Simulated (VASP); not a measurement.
# VSi53 (a cell with a defect) in VASP: electric field gradients with PBE

Aim: the electric field gradients of VSi53 (a cell with a defect) with PBE.

Everything below comes from runs of VASP 6.6.1. Logs are shortened: lines on timing, memory, paths and dates and some standing lists are left out, and cuts for length are marked.

## Step 1: The cell of the first run

The cell holds a defect, 54 atoms: a = 11.513 Å, b = 11.513 Å, c = 11.513 Å, α = 60.00°, β = 60.00°, γ = 60.00°.

## Step 2: Electric field gradients, PBE

The input, INCAR:

```
SYSTEM = VSi53
  PREC = Accurate
  ENCUT = 520
  EDIFF = 1E-8
  ISMEAR = -1
  SIGMA = 0.01
  LREAL = Auto
  LASPH = .TRUE.
  NELM = 80
  ALGO = Normal
  ISIF = 2
  LWAVE = .FALSE.
  LCHARG = .FALSE.
  GGA = PE
  LEFG = .TRUE.
  NELECT = 224.0
  NBANDS = 146
```

The input, KPOINTS:

```
regular mesh
0
G
  2 2 2
  0 0 0
```

The input, POSCAR:

```
VSi53
1.0
    0.0000000000      8.1406800000      8.1406800000
    8.1406800000      0.0000000000      8.1406800000
    8.1406800000      8.1406800000      0.0000000000
V Si
1 53
Direct
    0.2500000000      0.2500000000      0.2500000000
    0.2500000000      0.2500000000      0.5833333333
    0.2500000000      0.2500000000      0.9166666667
    0.2500000000      0.5833333333      0.2500000000
    0.2500000000      0.5833333333      0.5833333333
    0.2500000000      0.5833333333      0.9166666667
    0.2500000000      0.9166666667      0.2500000000
    0.2500000000      0.9166666667      0.5833333333
    0.2500000000      0.9166666667      0.9166666667
    0.5833333333      0.2500000000      0.2500000000
    0.5833333333      0.2500000000      0.5833333333
    0.5833333333      0.2500000000      0.9166666667
    0.5833333333      0.5833333333      0.2500000000
    0.5833333333      0.5833333333      0.5833333333
    0.5833333333      0.5833333333      0.9166666667
    0.5833333333      0.9166666667      0.2500000000
    0.5833333333      0.9166666667      0.5833333333
    0.5833333333      0.9166666667      0.9166666667
    0.9166666667      0.2500000000      0.2500000000
    0.9166666667      0.2500000000      0.5833333333
    0.9166666667      0.2500000000      0.9166666667
    0.9166666667      0.5833333333      0.2500000000
    0.9166666667      0.5833333333      0.5833333333
    0.9166666667      0.5833333333      0.9166666667
    0.9166666667      0.9166666667      0.2500000000
    0.9166666667      0.9166666667      0.5833333333
    0.9166666667      0.9166666667      0.9166666667
    0.1666666667      0.1666666667      0.1666666667
    0.1666666667      0.1666666667      0.5000000000
    0.1666666667      0.1666666667      0.8333333333
    0.1666666667      0.5000000000      0.1666666667
    0.1666666667      0.5000000000      0.5000000000
    0.1666666667      0.5000000000      0.8333333333
    0.1666666667      0.8333333333      0.1666666667
    0.1666666667      0.8333333333      0.5000000000
    0.1666666667      0.8333333333      0.8333333333
    0.5000000000      0.1666666667      0.1666666667
    0.5000000000      0.1666666667      0.5000000000
    0.5000000000      0.1666666667      0.8333333333
    0.5000000000      0.5000000000      0.1666666667
    0.5000000000      0.5000000000      0.5000000000
    0.5000000000      0.5000000000      0.8333333333
    0.5000000000      0.8333333333      0.1666666667
    0.5000000000      0.8333333333      0.5000000000
    0.5000000000      0.8333333333      0.8333333333
    0.8333333333      0.1666666667      0.1666666667
    0.8333333333      0.1666666667      0.5000000000
    0.8333333333      0.1666666667      0.8333333333
    0.8333333333      0.5000000000      0.1666666667
    0.8333333333      0.5000000000      0.5000000000
    0.8333333333      0.5000000000      0.8333333333
    0.8333333333      0.8333333333      0.1666666667
    0.8333333333      0.8333333333      0.5000000000
    0.8333333333      0.8333333333      0.8333333333
```

Potentials or basis: VASP PAW PBE potentials, release 64 (V_sv, Si).

On the command line:

```sh
cat potpaw_PBE.64/V_sv/POTCAR potpaw_PBE.64/Si/POTCAR > POTCAR
mpirun -np 1 vasp_std > vasp.out
```

OUTCAR:

```text
SYSTEM = VSi53
   PREC = Accurate
   ENCUT = 520
   EDIFF = 1E-8
   ISMEAR = -1
   LREAL = Auto
   LASPH = .TRUE.
   NELM = 80
   ISIF = 2
   GGA = PE
   NELECT = 224.0

 ion  position               nearest neighbor table
   1  0.250  0.250  0.250-  28 2.35  29 2.35  31 2.35  37 2.35
   2  0.250  0.250  0.583-  29 2.35  30 2.35  32 2.35  38 2.35
   3  0.250  0.250  0.917-  28 2.35  30 2.35  33 2.35  39 2.35
   4  0.250  0.583  0.250-  31 2.35  32 2.35  34 2.35  40 2.35
   5  0.250  0.583  0.583-  32 2.35  33 2.35  35 2.35  41 2.35
   6  0.250  0.583  0.917-  31 2.35  33 2.35  36 2.35  42 2.35
[... 46 lines left out ...]
  53  0.833  0.833  0.500-  17 2.35  23 2.35  25 2.35  26 2.35
  54  0.833  0.833  0.833-  18 2.35  24 2.35  26 2.35  27 2.35

  LATTYP: Found a face centered cubic cell.
 ALAT       =    16.2813600000

  Lattice vectors:

 A1 = (   0.0000000000,   8.1406800000,   8.1406800000)
 A2 = (   8.1406800000,   0.0000000000,   8.1406800000)
 A3 = (   8.1406800000,   8.1406800000,   0.0000000000)

Analysis of symmetry for initial positions (statically):
=====================================================================
 Subroutine PRICEL returns:
 Original cell was already a primitive cell.

 Routine SETGRP: Setting up the symmetry group for a
 face centered cubic supercell.

 Subroutine GETGRP returns: Found 24 space group operations
 (whereof 24 operations were pure point group operations)
 out of a pool of 48 trial point group operations.

The static configuration has the point symmetry T_d .

Analysis of symmetry for dynamics (positions and initial velocities):
=====================================================================
 Subroutine PRICEL returns:
 Original cell was already a primitive cell.

 Routine SETGRP: Setting up the symmetry group for a
 face centered cubic supercell.

 Subroutine GETGRP returns: Found 24 space group operations
 (whereof 24 operations were pure point group operations)
 out of a pool of 48 trial point group operations.

The dynamic configuration has the point symmetry T_d .

[... 614 lines left out ...]
    124       7.9059      0.00000
 [bands above 124 left out]

------------------------ aborting loop because EDIFF is reached ----------------------------------------

  FORCE on cell =-STRESS in cart. coord.  units (eV):
  Direction    XX          YY          ZZ          XY          YZ          ZX
  --------------------------------------------------------------------------------------
  -------------------------------------------------------------------------------------
  Total        7.2625734      7.2625734      7.2625734     -0.0000000     -0.0000000      0.0000000
  in kB       10.7842283     10.7842283     10.7842283     -0.0000000     -0.0000000      0.0000000
  external PRESSURE =      10.7842283 kB  Pullay stress =       0.0000000 kB

 VOLUME and BASIS-vectors are now :
 -----------------------------------------------------------------------------
  energy-cutoff  :      520.00
  volume of cell :     1078.98
      direct lattice vectors                 reciprocal lattice vectors
     0.000000000  8.140680000  8.140680000    -0.061419931  0.061419931  0.061419931
     8.140680000  0.000000000  8.140680000     0.061419931 -0.061419931  0.061419931
     8.140680000  8.140680000  0.000000000     0.061419931  0.061419931 -0.061419931

 POSITION                                       TOTAL-FORCE (eV/Angst)
 -----------------------------------------------------------------------------------
      4.07034      4.07034      4.07034         0.000000     -0.000000     -0.000000
      6.78390      6.78390      4.07034         0.042043      0.042043      0.169425
      9.49746      9.49746      4.07034        -0.042043     -0.042043      0.169425
      6.78390      4.07034      6.78390         0.042043      0.169425      0.042043
      9.49746      6.78390      6.78390        -0.008013      0.008013      0.008013
     12.21102      9.49746      6.78390        -0.169425     -0.042043      0.042043
[... 46 lines left out ...]
     10.85424     10.85424     13.56780         0.003445      0.003445     -0.003445
     13.56780     13.56780     13.56780        -0.003445     -0.003445     -0.003445
 -----------------------------------------------------------------------------------
    total drift:                               -0.000000     -0.000000     -0.000001

  FREE ENERGIE OF THE ION-ELECTRON SYSTEM (eV)
  ---------------------------------------------------
  free  energy   TOTEN  =      -298.4734960187 eV

  energy  without entropy=     -298.4681698610  energy(sigma->0) =     -298.47083294

 Electric field gradients (V/A^2)
---------------------------------------------------------------------
 ion       V_xx      V_yy      V_zz      V_xy      V_xz      V_yz
---------------------------------------------------------------------
   1       0.000     0.000    -0.000    -0.003    -0.003    -0.003
   2       2.013     2.013    -4.026     8.041     2.281     2.281
   3       2.013     2.013    -4.026     8.041    -2.281    -2.281
   4       2.013    -4.026     2.013     2.281     8.041     2.281
   5      -0.000     0.000     0.000     0.355     0.355    -0.355
   6      -4.026     2.013     2.013     2.281    -2.281    -8.041
[... 46 lines left out ...]
  53      -0.000    -0.000     0.000     0.021    -0.020    -0.020
  54      -0.000     0.000     0.000     0.021     0.021     0.021
---------------------------------------------------------------------

 Electric field gradients after diagonalization (V/A^2)
 (convention: |V_zz| > |V_xx| > |V_yy|)
----------------------------------------------------------------------
 ion       V_xx      V_yy      V_zz     asymmetry (V_yy - V_xx)/ V_zz
----------------------------------------------------------------------
   1       0.003     0.003    -0.007       0.000
   2      -6.029    -4.730    10.758       0.121
   3      -6.029    -4.729    10.758       0.121
   4      -6.029    -4.730    10.758       0.121
   5       0.355     0.355    -0.711       0.000
   6      -6.028    -4.729    10.758       0.121
[... 46 lines left out ...]
  53      -0.021    -0.020     0.041       0.006
  54      -0.021    -0.021     0.041       0.000
----------------------------------------------------------------------

           NMR quadrupolar parameters

 Cq : quadrupolar parameter    Cq=e*Q*V_zz/h
 eta: asymmetry parameters     (V_yy - V_xx)/ V_zz
 Q  : nuclear electric quadrupole moment in mb (millibarn)
----------------------------------------------------------------------
 ion       Cq(MHz)       eta       Q (mb)
----------------------------------------------------------------------
   1      -0.000       0.000       1.000
   2       0.026       0.121       1.000
   3       0.026       0.121       1.000
   4       0.026       0.121       1.000
   5      -0.002       0.000       1.000
   6       0.026       0.121       1.000
[... 46 lines left out ...]
  53       0.000       0.006       1.000
  54       0.000       0.000       1.000
----------------------------------------------------------------------
```

Wall time 31 min (1 thread of Intel Xeon Platinum 8259CL at 2.50GHz (Skylake/Cascade Lake), shared host); peak memory 1.4 GiB.

Results:

* Free energy: -298.4735 eV
* Largest force: 0.756 eV/Å
* Largest electric field gradient by atom: V -0.0; Si +10.8, -0.7, -0.3, -0.1, -27.3, +6.8, +1.0, -0.0, +0.0 (each value once) V/Å²

Forces in eV/Å, atoms in the order of the input:
```
V    0.000  0.000  0.000
Si   0.042  0.042  0.169
Si  -0.042 -0.042  0.169
Si   0.042  0.169  0.042
Si  -0.008  0.008  0.008
Si  -0.169 -0.042  0.042
Si  -0.042  0.169 -0.042
Si  -0.169  0.042 -0.042
Si  -0.011  0.011  0.011
Si   0.169  0.042  0.042
Si   0.008 -0.008  0.008
Si  -0.042 -0.169  0.042
Si   0.008  0.008 -0.008
Si  -0.008 -0.008 -0.008
Si   0.000  0.000 -0.010
Si  -0.042  0.042 -0.169
Si   0.000 -0.010  0.000
Si   0.010  0.000  0.000
Si   0.169 -0.042 -0.042
Si   0.042 -0.169 -0.042
Si   0.011 -0.011  0.011
Si   0.042 -0.042 -0.169
Si  -0.010  0.000  0.000
Si   0.000  0.010  0.000
Si   0.011  0.011 -0.011
Si   0.000  0.000  0.010
Si  -0.011 -0.011 -0.011
Si  -0.437 -0.437 -0.437
Si   0.437  0.437 -0.437
Si   0.000  0.000 -0.097
Si   0.437 -0.437  0.437
Si   0.006 -0.015 -0.015
Si   0.015 -0.006 -0.015
Si   0.000 -0.097  0.000
Si   0.015 -0.015 -0.006
Si   0.097  0.000  0.000
Si  -0.437  0.437  0.437
Si  -0.015  0.006 -0.015
Si  -0.006  0.015 -0.015
Si  -0.015 -0.015  0.006
Si   0.000  0.000  0.000
Si   0.015  0.015  0.006
Si  -0.006 -0.015  0.015
Si   0.015  0.006  0.015
Si  -0.003  0.003  0.003
Si  -0.097  0.000  0.000
Si  -0.015  0.015 -0.006
Si   0.000  0.097  0.000
Si  -0.015 -0.006  0.015
Si   0.006  0.015  0.015
Si   0.003 -0.003  0.003
Si   0.000  0.000  0.097
Si   0.003  0.003 -0.003
Si  -0.003 -0.003 -0.003
```

Electric field gradients, principal values (V/Å²):
```csv
atom,least,middle,greatest (by size)
1 V,0.003,0.003,-0.007
2 Si,-4.730,-6.029,10.758
3 Si,-4.729,-6.029,10.758
4 Si,-4.730,-6.029,10.758
5 Si,0.355,0.355,-0.711
6 Si,-4.729,-6.028,10.758
7 Si,-4.729,-6.029,10.758
8 Si,-4.729,-6.028,10.758
9 Si,0.144,0.144,-0.288
10 Si,-4.730,-6.029,10.758
11 Si,0.355,0.355,-0.711
12 Si,-4.729,-6.028,10.758
13 Si,0.355,0.355,-0.711
14 Si,0.355,0.355,-0.711
15 Si,0.041,0.108,-0.149
16 Si,-4.729,-6.028,10.758
17 Si,0.041,0.108,-0.149
18 Si,0.041,0.108,-0.150
19 Si,-4.729,-6.029,10.758
20 Si,-4.729,-6.028,10.758
21 Si,0.144,0.144,-0.288
22 Si,-4.729,-6.028,10.758
23 Si,0.041,0.108,-0.149
24 Si,0.041,0.108,-0.150
25 Si,0.144,0.144,-0.288
26 Si,0.041,0.108,-0.150
27 Si,0.144,0.144,-0.288
28 Si,13.636,13.636,-27.272
29 Si,13.636,13.636,-27.273
30 Si,-3.113,-3.736,6.850
31 Si,13.636,13.636,-27.273
32 Si,-0.378,-0.588,0.966
33 Si,-0.378,-0.588,0.966
34 Si,-3.113,-3.736,6.850
35 Si,-0.378,-0.588,0.966
36 Si,-3.113,-3.736,6.850
37 Si,13.636,13.636,-27.273
38 Si,-0.378,-0.588,0.966
39 Si,-0.378,-0.588,0.966
40 Si,-0.378,-0.588,0.966
41 Si,0.000,0.000,0.000
42 Si,-0.377,-0.588,0.966
43 Si,-0.378,-0.588,0.966
44 Si,-0.377,-0.588,0.966
45 Si,-0.020,-0.021,0.041
46 Si,-3.113,-3.736,6.850
47 Si,-0.378,-0.588,0.966
48 Si,-3.113,-3.736,6.850
49 Si,-0.378,-0.588,0.966
50 Si,-0.377,-0.588,0.966
51 Si,-0.020,-0.021,0.041
52 Si,-3.113,-3.736,6.850
53 Si,-0.020,-0.021,0.041
54 Si,-0.021,-0.021,0.041
```

Caveat: the cell carries a net charge on a neutralising background, which shifts energy and pressure; the cell is charged against a uniform background, so pressure and absolute levels hang on convention; without QUAD_EFG the Cq values of the log hold for a quadrupole moment of 1 mb, not for the nuclei.
